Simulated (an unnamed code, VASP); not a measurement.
# One calculation of SnGeO2, two programs

INCAR

```
PREC = Accurate
ENCUT = 1340
EDIFF = 1E-6
ISMEAR = 0
SIGMA = 0.02
LREAL = F
LASPH = T
NELM = 120
ALGO = Normal
ISIF = 2
LWAVE = F
LCHARG = F
GGA = PE
NBANDS = 28
GGA_COMPAT = F
```

File KPOINTS:

```
regular mesh
0
Gamma
  8 8 6
```

File POSCAR:

```
SnGeO2
1.0
    3.7482967000      0.0000000000      0.0000000000
    0.0000000000      3.7482967000      0.0000000000
    0.0000000000      0.0000000000      4.8073266000
Sn Ge O
1 1 2
Direct
    0.5000000000      0.5000000000      0.2405360000
    0.0000000000      0.0000000000      0.7829190000
    0.0000000000      0.5000000000      0.9882720000
    0.5000000000      0.0000000000      0.9882720000
```

Input for the unnamed code:

```yaml
crystal:
  lattice:
    - [3.7482967, 0.0, 0.0]
    - [0.0, 3.7482967, 0.0]
    - [0.0, 0.0, 4.8073266]
  atoms:
    - { symbol: Sn, position: [0.5, 0.5, 0.240536] }
    - { symbol: Ge, position: [0.0, 0.0, 0.782919] }
    - { symbol: O, position: [0.0, 0.5, 0.988272] }
    - { symbol: O, position: [0.5, 0.0, 0.988272] }
basis:
  ecutwfc: 420
kpoints:
  mp_grid: { grid: [8, 8, 6] }
  band_path:
    path:
      - [[0.0, 0.0, 0.0], [0.0, 0.5, 0.0], [0.5, 0.5, 0.0], [0.0, 0.0, 0.0], [0.0, 0.0, 0.5], [0.0, 0.5, 0.5], [0.5, 0.5, 0.5], [0.0, 0.0, 0.5]]
      - [[0.0, 0.5, 0.0], [0.0, 0.5, 0.5]]
      - [[0.5, 0.5, 0.0], [0.5, 0.5, 0.5]]
    npoints: 14
hamiltonian:
  xc: pbe
scf:
  occupations: { method: gaussian, width: 0.02 }
  n_extra_bands: 10
output:
  forces: true
  stress: true
  eigenvalues: true
  populations: true
  dos: { projected: true, de: 0.02, nscf_kmesh: { grid: [12, 12, 9] } }
  bader: true
  write_density: true
  write_potential: true
  elf: true
  volumetric_format: npy
```

Alike in both runs: task single point; functional PBE; k mesh 8 × 8 × 6; occupations gaussian, width 0.02 eV; no spin polarisation.

|  | VASP | unnamed code |
| --- | --- | --- |
| version | VASP 6.6.1 | unnamed code |
| potentials or method | VASP PAW PBE potentials, release 64 (Sn_d, Ge_d, O_h) | scalar-relativistic, plane waves, PAW |
| plane-wave cutoff (eV) | 1340 | 420 |
| valence electrons in the cell | 40 | 40 |

```tsv
	VASP	unnamed code	unnamed code less VASP
gap on the k mesh at the Fermi level (eV)	1.00	1.00	-0.005
least direct gap on the mesh (eV)	2.21	2.22	+0.013
pressure (GPa)	0.2	0.0	-0.18
rms of the force components (eV/Å)	0.027	0.002	-0.0243
```

Atom by atom the forces differ by 0.027 eV/Å (rms over components).

How long it took:

|  | unnamed code | VASP |
| --- | --- | --- |
| wall time | 78 s | not given |
| run on | 1 thread | 1 core |
| processor | Arm Neoverse V2 | AMD EPYC 7R13 (Zen 3) |
| launch command | `dft run input.yaml --threads 1 --pin off --max-ram 3072MiB --backend cpu --events-out ev --progress --plain --runs-dir out` | `mpirun -np 1 vasp_std > vasp.out` |

Each time is that of a single run on a host shared with other jobs, which can slow it. A time includes anything else that the run computed. The unnamed code was a development build. These times show the scale of the cost.
